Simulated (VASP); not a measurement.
# Co (P-3m1) in VASP: further runs, part 2 of 2

VASP 6.6.1. Earlier steps stand in the parts before.

## 4. Single point, PBEsol-based screened hybrid with 25 % exact exchange, collinear spin, ferromagnetic start

This run uses another cell than the first one, of 10.65 Å³/atom.

File POSCAR:

```
Co
1.0
    2.4415598673      0.0000000000      0.0000000000
   -1.2207799336      2.1144528699      0.0000000000
    0.0000000000      0.0000000000      4.1277548336
Co
2
Direct
    0.3333333333      0.6666666667      0.7422904173
    0.6666666667      0.3333333333      0.2577095827
```

File INCAR.step1:

```
SYSTEM = Co
PREC     = Accurate       ! precision mode
ENCUT    = 520            ! plane-wave cutoff, eV
EDIFF    = 1E-5           ! SCF threshold, eV
ISMEAR   = -1             ! smearing method
SIGMA    = 0.05           ! smearing width, eV
LREAL    = .FALSE.        ! projectors in reciprocal space
LASPH    = .TRUE.         ! aspherical terms in the spheres
NELM     = 150            ! most SCF steps
ALGO     = Normal         ! electronic algorithm
ISIF     = 2              ! what is computed and relaxed
LWAVE    = .TRUE.         ! write WAVECAR
LCHARG   = .FALSE.        ! write CHGCAR
ISPIN    = 2              ! spin polarisation
MAGMOM   = 2 2            ! initial moments
LORBIT   = 11             ! projections on sites
LMAXMIX  = 4              ! l up to which the mixer works
NBANDS   = 20             ! bands
GGA      = PE             ! functional
KPAR     = 2
```

File INCAR.step2:

```
SYSTEM = Co
PREC     = Accurate       ! precision mode
ENCUT    = 520            ! plane-wave cutoff, eV
EDIFF    = 1E-6           ! SCF threshold, eV
ISMEAR   = -1             ! smearing method
SIGMA    = 0.05           ! smearing width, eV
LREAL    = .FALSE.        ! projectors in reciprocal space
LASPH    = .TRUE.         ! aspherical terms in the spheres
NELM     = 150            ! most SCF steps
ALGO     = Normal         ! electronic algorithm
ISIF     = 2              ! what is computed and relaxed
LWAVE    = .FALSE.        ! write WAVECAR
LCHARG   = .FALSE.        ! write CHGCAR
ISPIN    = 2              ! spin polarisation
MAGMOM   = 2 2            ! initial moments
LORBIT   = 11             ! projections on sites
LMAXMIX  = 4              ! l up to which the mixer works
GGA      = PS             ! functional
LHFCALC  = .TRUE.         ! exact exchange
AEXX     = 0.25           ! exact-exchange fraction
HFSCREEN = 0.207          ! screening, 1/A
PRECFOCK = Normal       
NBANDS   = 20             ! bands
ISTART   = 1            
KPAR     = 2
```

File KPOINTS:

```
regular mesh
0
G
  6 6 4
  0 0 0
```

The run is started by

```sh
$ cat potpaw_PBE.64/Co/POTCAR > POTCAR
$ cp INCAR.step1 INCAR
$ mpirun -np 2 vasp_std > vasp.out
$ cp INCAR.step2 INCAR
$ mpirun -np 2 vasp_std > vasp.out
```

It took 47 min on 2 MPI ranks of Intel Xeon Platinum 8488C (Sapphire Rapids), shared host; peak memory 0.25 GiB.

Results (log left out):

| Property | Result |
| --- | --- |
| Free energy | -19.2764 eV |
| Pressure | 1.0 GPa |
| Largest force | 0.082 eV/Å |
| Net moment | 3.53 μB per cell |
| Site moments | Co +1.81 μB |
| Valence electrons inside the program's atomic spheres | Co 8.35 |

Forces on the atoms (eV/Å):
```
Co   0.000  0.000  0.082
Co   0.000  0.000 -0.082
```

Levels at points of the mesh, in eV from the Fermi level:
Spin up:
| k point | band 7 | band 8 | band 9 | band 10 | band 11 | band 12 | band 13 | band 14 | band 15 | band 16 |
| --- | --- | --- | --- | --- | --- | --- | --- | --- | --- | --- |
| (0.00, 0.00, 0.00) | -4.90 | -4.48 | -4.48 | -3.41 | -3.41 | -1.06 | 5.80 | 23.60 | 25.25 | 26.64 |
| (0.50, 0.00, 0.00) | -4.28 | -3.50 | -2.81 | -2.60 | 0.74 | 3.30 | 9.82 | 10.92 | 12.95 | 14.69 |
| (0.00, 0.00, 0.50) | -4.98 | -4.98 | -4.08 | -4.08 | -3.53 | -3.53 | 14.25 | 15.21 | 24.22 | 24.42 |
| (0.50, 0.00, 0.50) | -3.43 | -3.23 | -2.79 | -2.66 | 1.35 | 1.51 | 7.50 | 7.87 | 19.66 | 19.78 |
Spin down:
```
           k point  band 4  band 5  band 6  band 7  band 8  band 9  band 10  band 11
(0.00, 0.00, 0.00)   -1.95   -1.95   -1.87   -1.87   -1.62    1.68     1.68     2.52
(0.50, 0.00, 0.00)   -2.74   -1.88   -1.41   -0.68    0.88    2.36     2.92     3.42
(0.00, 0.00, 0.50)   -2.60   -2.39   -2.39   -1.49   -1.49    1.77     1.77     2.55
(0.50, 0.00, 0.50)   -2.78   -0.66   -0.38   -0.17    0.24    2.06     2.63     2.71
```

Caveat: the k points lie up to 0.50 Å⁻¹ apart; the PAW data sets were made with another functional, which shifts forces and pressure a little.

## 5. Single point, PBE0, collinear spin, ferromagnetic start

File POSCAR:

```
Co
1.0
    2.4873648738      0.0000000000      0.0000000000
   -1.2436824369      2.1541211692      0.0000000000
    0.0000000000      0.0000000000      4.0632895034
Co
2
Direct
    0.3333333333      0.6666666667      0.7401390000
    0.6666666667      0.3333333333      0.2598610000
```

File INCAR.step1:

```
  ALGO = Normal
  EDIFF = 1E-5
  ENCUT = 520
  GGA = PE
  ISIF = 2
  ISMEAR = -1
  ISPIN = 2
  KPAR = 2
  LASPH = True
  LCHARG = False
  LMAXMIX = 4
  LORBIT = 11
  LREAL = False
  LWAVE = True
  MAGMOM = 2 2
  NBANDS = 20
  NELM = 150
  PREC = Accurate
  SIGMA = 0.05
```

File INCAR.step2:

```
  AEXX = 0.25
  ALGO = Normal
  EDIFF = 1E-6
  ENCUT = 520
  GGA = PE
  ISIF = 2
  ISMEAR = -1
  ISPIN = 2
  ISTART = 1
  KPAR = 2
  LASPH = True
  LCHARG = False
  LHFCALC = True
  LMAXMIX = 4
  LORBIT = 11
  LREAL = False
  LWAVE = False
  MAGMOM = 2 2
  NBANDS = 20
  NELM = 150
  PREC = Accurate
  PRECFOCK = Normal
  SIGMA = 0.05
```

File KPOINTS:

```
k-points
0
Gamma
  6 6 4
```

Potentials or basis: VASP PAW PBE potentials, release 64 (Co).

The run is started by

```sh
$ cat potpaw_PBE.64/Co/POTCAR > POTCAR
$ cp INCAR.step1 INCAR
$ mpirun -np 2 vasp_std > vasp.out
$ cp INCAR.step2 INCAR
$ mpirun -np 2 vasp_std > vasp.out
```

OUTCAR:

```text
AEXX = 0.25
   EDIFF = 1E-6
   ENCUT = 520
   GGA = PE
   ISIF = 2
   ISMEAR = -1
   ISPIN = 2
   ISTART = 1
   LASPH = True
   LHFCALC = True
   LORBIT = 11
   LREAL = False
   NELM = 150
   PREC = Accurate
   PRECFOCK = Normal

 ion  position               nearest neighbor table
   1  0.333  0.667  0.740-   2 2.42   2 2.42   2 2.42   2 2.55   2 2.55   2 2.55
   2  0.667  0.333  0.260-   1 2.42   1 2.42   1 2.42   1 2.55   1 2.55   1 2.55

  LATTYP: Found a hexagonal cell.
 ALAT       =     2.4873648738
 C/A-ratio  =     1.6335719565

  Lattice vectors:

 A1 = (   2.4873648738,   0.0000000000,   0.0000000000)
 A2 = (  -1.2436824369,   2.1541211692,   0.0000000000)
 A3 = (   0.0000000000,   0.0000000000,   4.0632895034)

Analysis of symmetry for initial positions (statically):
=====================================================================
 Subroutine PRICEL returns:
 Original cell was already a primitive cell.

 Routine SETGRP: Setting up the symmetry group for a
 hexagonal supercell.

 Subroutine GETGRP returns: Found 12 space group operations
 (whereof 12 operations were pure point group operations)
 out of a pool of 24 trial point group operations.

The static configuration has the point symmetry D_3d.

Analysis of symmetry for dynamics (positions and initial velocities):
=====================================================================
 Subroutine PRICEL returns:
 Original cell was already a primitive cell.

 Routine SETGRP: Setting up the symmetry group for a
 hexagonal supercell.

 Subroutine GETGRP returns: Found 12 space group operations
 (whereof 12 operations were pure point group operations)
 out of a pool of 24 trial point group operations.

The dynamic configuration has the point symmetry D_3d.

Analysis of structural, dynamic, and magnetic symmetry:
=====================================================================
 Subroutine PRICEL returns:
 Original cell was already a primitive cell.

 Routine SETGRP: Setting up the symmetry group for a
 hexagonal supercell.
[... 154 lines left out ...]
  ---------------------------------------------------
  free energy    TOTEN  =       -20.11034747 eV

  energy without entropy =      -20.10989137  energy(sigma->0) =      -20.11011942

 E-fermi :  10.5634     XC(G=0): -10.4514

 val. band max:       10.3735542177   @ k =   0.5000   0.0000   0.2500
 cond. band min:      10.7565204370   @ k =   0.3333   0.0000   0.2500
 fundamental gap:      0.3829662193
 Fermi energy:        10.5633761157

 spin component 1

 k-point     1 :       0.0000    0.0000    0.0000
  band No.  band energies     occupation
      1      -0.1643      1.00000
      2       2.7620      1.00000
      3       4.8850      1.00000
      4       4.8850      1.00000
      5       4.9831      1.00000
      6       5.1675      1.00000
[... 528 lines left out ...]
      6       4.8658      1.00000
[... 12 lines left out ...]
     19      34.9705      0.00000
     20      35.4574      0.00000
 Fermi energy:        10.5633761157

 spin component 2

 k-point     1 :       0.0000    0.0000    0.0000
  band No.  band energies     occupation
      1      -0.7735      1.00000
      2       4.3290      1.00000
      3       7.9157      1.00000
      4       8.1079      1.00000
      5       8.1079      1.00000
      6       8.2978      1.00000
[... 541 lines left out ...]
     19      35.1358      0.00000
     20      35.3989      0.00000

------------------------ aborting loop because EDIFF is reached ----------------------------------------

  FORCE on cell =-STRESS in cart. coord.  units (eV):
  Direction    XX          YY          ZZ          XY          YZ          ZX
  --------------------------------------------------------------------------------------
  -------------------------------------------------------------------------------------
  Total       -0.0945110     -0.0945110      2.0174891     -0.0000000      0.0000000     -0.0000000
  in kB       -6.9551356     -6.9551356    148.4685198     -0.0000000      0.0000000     -0.0000000
  external PRESSURE =      44.8527495 kB  Pullay stress =       0.0000000 kB

 VOLUME and BASIS-vectors are now :
 -----------------------------------------------------------------------------
  energy-cutoff  :      520.00
  volume of cell :       21.77
      direct lattice vectors                 reciprocal lattice vectors
     2.487364874  0.000000000  0.000000000     0.402031889  0.232113220  0.000000000
    -1.243682437  2.154121169  0.000000000     0.000000000  0.464226439  0.000000000
     0.000000000  0.000000000  4.063289503     0.000000000  0.000000000  0.246106018

 POSITION                                       TOTAL-FORCE (eV/Angst)
 -----------------------------------------------------------------------------------
     -0.00000      1.43608      3.00740         0.000000      0.000000      0.268856
      1.24368      0.71804      1.05589        -0.000000     -0.000000     -0.268856
 -----------------------------------------------------------------------------------
    total drift:                               -0.000000      0.000000      0.000002

  FREE ENERGIE OF THE ION-ELECTRON SYSTEM (eV)
  ---------------------------------------------------
  free  energy   TOTEN  =       -20.1103474712 eV

  energy  without entropy=      -20.1098913652  energy(sigma->0) =      -20.11011942

 total charge

# of ion       s       p       d       tot
------------------------------------------
    1        0.491   0.536   7.275   8.302
    2        0.491   0.536   7.275   8.302
--------------------------------------------------
tot          0.982   1.072  14.550  16.604

 magnetization (x)

# of ion       s       p       d       tot
------------------------------------------
    1       -0.032  -0.133   1.992   1.827
    2       -0.032  -0.133   1.992   1.827
--------------------------------------------------
tot         -0.063  -0.267   3.984   3.654
```

OUTCAR.step1:

```text
EDIFF = 1E-5
   ENCUT = 520
   GGA = PE
   ISIF = 2
   ISMEAR = -1
   ISPIN = 2
   LASPH = True
   LORBIT = 11
   LREAL = False
[... 1350 lines left out ...]

 total charge

# of ion       s       p       d       tot
------------------------------------------
    1        0.491   0.518   7.265   8.274
    2        0.491   0.518   7.265   8.274
--------------------------------------------------
tot          0.981   1.037  14.529  16.548

 magnetization (x)

# of ion       s       p       d       tot
------------------------------------------
    1       -0.013  -0.047   1.715   1.655
    2       -0.013  -0.047   1.715   1.655
--------------------------------------------------
tot         -0.026  -0.093   3.430   3.311
```

OSZICAR.step1:

```text
N       E                     dE             d eps       ncg     rms          rms(c)
DAV:   1     0.864888749481E+02    0.86489E+02   -0.83701E+03  1992   0.125E+03
DAV:   2    -0.113732955305E+02   -0.97862E+02   -0.87948E+02  1968   0.217E+02
DAV:   3    -0.160681161781E+02   -0.46948E+01   -0.44524E+01  2216   0.570E+01
DAV:   4    -0.161399011758E+02   -0.71785E-01   -0.71722E-01  2340   0.639E+00
DAV:   5    -0.161421294021E+02   -0.22282E-02   -0.22281E-02  2236   0.109E+00    0.149E+01
DAV:   6    -0.145313125481E+02    0.16108E+01   -0.74119E+00  2152   0.558E+01    0.686E+00
DAV:   7    -0.141209458973E+02    0.41037E+00   -0.11355E+00  2216   0.203E+01    0.381E+00
DAV:   8    -0.141037548795E+02    0.17191E-01   -0.15966E-02  2516   0.117E+00    0.178E+00
DAV:   9    -0.140891455537E+02    0.14609E-01   -0.27302E-03  2964   0.100E+00    0.484E-01
DAV:  10    -0.140887780962E+02    0.36746E-03   -0.55007E-04  2448   0.290E-01    0.149E-01
DAV:  11    -0.140886760522E+02    0.10204E-03   -0.70687E-05  2600   0.112E-01    0.293E-02
DAV:  12    -0.140886733643E+02    0.26879E-05   -0.82859E-06  1528   0.278E-02
   1 F= -.14088673E+02 E0= -.14082063E+02  d E =-.132210E-01  mag=     3.2786
```

It took 64 min on 2 MPI ranks of Intel Xeon Platinum 8488C (Sapphire Rapids), shared host; peak memory 0.15 GiB.

What came out:

- Free energy: -20.1103 eV
- Pressure: 4.5 GPa
- Largest force: 0.269 eV/Å
- Net moment: 3.53 μB per cell
- Site moments: Co +1.83 μB
- Valence electrons inside the program's atomic spheres: Co 8.30

Forces in eV/Å, atoms in the order of the input:
```
Co   0.000  0.000  0.269
Co   0.000  0.000 -0.269
```

Caveat: the k points lie up to 0.49 Å⁻¹ apart; the PAW data sets were made with another functional, which shifts forces and pressure a little.

## 6. The runs side by side

| level | potentials or basis | cell | k mesh | cutoff (eV) | grid for exact exchange (PRECFOCK) | share of exact exchange | screening parameter | gap on the mesh (eV) | pressure (GPa) | moment (μB) | largest force (eV/Å) |
| --- | --- | --- | --- | --- | --- | --- | --- | --- | --- | --- | --- |
| PBE | VASP PAW PBE potentials, release 64 (Co_sv) | a = 2.487, b = 2.487, c = 4.063 Å, angles 90.0, 90.0, 120.0°, 2 atoms, atomic positions A | 12 × 12 × 7 | 690 | - | - | - | none | -0.6 | 3.27 | 0.49 |
| PBEsol-based global hybrid with 25 % exact exchange | VASP PAW PBE potentials, release 64 (Co) | a = 2.439, b = 2.439, c = 4.124 Å, angles 90.0, 90.0, 120.0°, 2 atoms, atomic positions B | 6 × 6 × 4 | 520 | Normal | 0.25 | - | none | 0.0 | 3.53 | 0.03 |
| PBEsol-based screened hybrid with 25 % exact exchange | VASP PAW PBE potentials, release 64 (Co) | a = 2.442, b = 2.442, c = 4.128 Å, angles 90.0, 90.0, 120.0°, 2 atoms, atomic positions C | 6 × 6 × 4 | 520 | Normal | 0.25 | 0.207 1/Å | none | 1.0 | 3.53 | 0.08 |
| PBE0 | VASP PAW PBE potentials, release 64 (Co) | a = 2.487, b = 2.487, c = 4.063 Å, angles 90.0, 90.0, 120.0°, 2 atoms, atomic positions A | 6 × 6 × 4 | 520 | Normal | 0.25 | - | none | 4.5 | 3.53 | 0.27 |

Alike in all rows: task single point; spin collinear, ferromagnetic start; smearing fermi-dirac 0.05 eV.

Caveats: some runs use coarse meshes; the PAW data sets were made with another functional, which shifts forces and pressure a little (at least some runs).

Total energies depend on the potentials used, so only differences within one code and one set of settings carry meaning.

The gap in the log of VASP goes by the Fermi energy; the results here count the filled bands.